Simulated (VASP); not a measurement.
# Ni: single point with PBE

Ni:

```
CELL_PARAMETERS angstrom
0.00000 1.75931 -1.75931
-1.75931 0.00000 1.75931
3.51862 3.51862 3.51862
ATOMIC_POSITIONS crystal
Ni 0.00000 0.00000 0.00000
Ni 0.33333 0.66667 0.33333
Ni 0.66667 0.33333 0.66667
```

| Property | Result |
| --- | --- |
| Program | VASP 6.6.1 |
| Task | single point |
| Functional | PBE |
| Potentials or basis | VASP PAW PBE potentials, release 64 (Ni) |
| Cutoff | 520 eV |
| k mesh | 19 × 19 × 7 |
| Occupations | fermi-dirac, width 0.05 eV |
| Spin | collinear spin, ferromagnetic start |
| Starting moments | [1.0, 1.0, 1.0] μB |
| Dipole correction | no |
| Further INCAR settings | ALGO = Normal; EDIFF = 1e-06; NBANDS = 26 |

```yaml
Pressure: 0.0 GPa
Net_moment: 1.88 μB per cell
Site_moments: Ni +0.64 μB
Valence_electrons_inside_the_program's_atomic_spheres: Ni 9.31
```

Levels at points of the mesh, in eV from the Fermi level:
Spin up:
```csv
k point,band 13,band 14,band 15,band 16,band 17,band 18,band 19,band 20
"(0.00, 0.00, 0.00)",-1.26,-1.26,-0.94,-0.94,-0.94,-0.94,10.49,10.49
```
Spin down:
| k point | band 10 | band 11 | band 12 | band 13 | band 14 | band 15 | band 16 | band 17 | band 18 | band 19 |
| --- | --- | --- | --- | --- | --- | --- | --- | --- | --- | --- |
| (0.00, 0.00, 0.00) | -1.63 | -1.63 | -1.63 | -0.67 | -0.67 | -0.23 | -0.23 | -0.23 | -0.23 | 10.70 |

Wall time 10 min on 1 thread of Intel(R) Xeon(R) Processor (Emerald Rapids) (shared host), peak memory 0.38 GiB.
